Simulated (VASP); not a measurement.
Crystal: Ga2B.

```
CELL_PARAMETERS angstrom
3.28095 0.00000 0.00000
-1.64047 2.84138 0.00000
0.00000 0.00000 4.63234
ATOMIC_POSITIONS crystal
Ga 0.33333 0.66667 0.50000
Ga 0.66667 0.33333 0.50000
B 0.00000 0.00000 0.50000
```

The cell was generated, and may not be a known phase.

- Program: VASP 6.6.1
- Task: relaxation of cell and atoms
- Functional: PBE
- Potentials or basis: VASP PAW PBE potentials, release 64 (Ga_d, B)
- Cutoff: 500 eV
- k mesh: 6 × 6 × 4
- Occupations: gaussian, width 0.1 eV
- Spin: no spin polarisation

At the start: pressure 115.2 GPa; volume 14.39 Å³/atom.

Problem. How do energy, volume and symmetry change on relaxing?

Solution. Over 6 steps the energy falls by 2948.6 meV/atom and the volume is 23.05 Å³/atom (+60.1 %); space group P6/mmm (No. 191, to 0.1 Å) before and after.

Step by step:
```csv
step,energy change (eV),largest force (eV/Å),pressure (GPa),volume (Å³)
1,0.0000,0.0000,115.15,43.18
2,-1.8048,0.0000,-30.67,131.72
3,-8.5558,0.0000,-5.65,80.56
4,-8.7043,0.0000,-4.25,77.19
5,-8.8446,0.0000,-0.46,69.89
6,-8.8458,0.0000,0.09,69.15
```

Final structure:
```cif
data_structure
_symmetry_space_group_name_H-M 'P 1'
_symmetry_Int_Tables_number 1
_cell_length_a 4.1560
_cell_length_b 4.1560
_cell_length_c 4.6228
_cell_angle_alpha 90.000
_cell_angle_beta 90.000
_cell_angle_gamma 120.000
_cell_volume 69.15
loop_
_atom_site_label
_atom_site_type_symbol
_atom_site_fract_x
_atom_site_fract_y
_atom_site_fract_z
_atom_site_occupancy
Ga1 Ga 0.33333 0.66667 0.50000 1
Ga2 Ga 0.66667 0.33333 0.50000 1
B1 B 0.00000 0.00000 0.50000 1
```

Caveat: the k points lie up to 0.34 Å⁻¹ apart in the final cell, too coarse for converged energies and pressures of a metal; the volume moved by over 15 % at a fixed basis, so the end points are rough.

Timing: the PBE cell relaxation behind this (3 atoms in its input) needed 86 s (wall time) on one MPI rank of Intel Xeon (Emerald Rapids). Launch command: `mpirun -np 1 vasp_std > vasp.out`. The host was shared, so the time is rough.
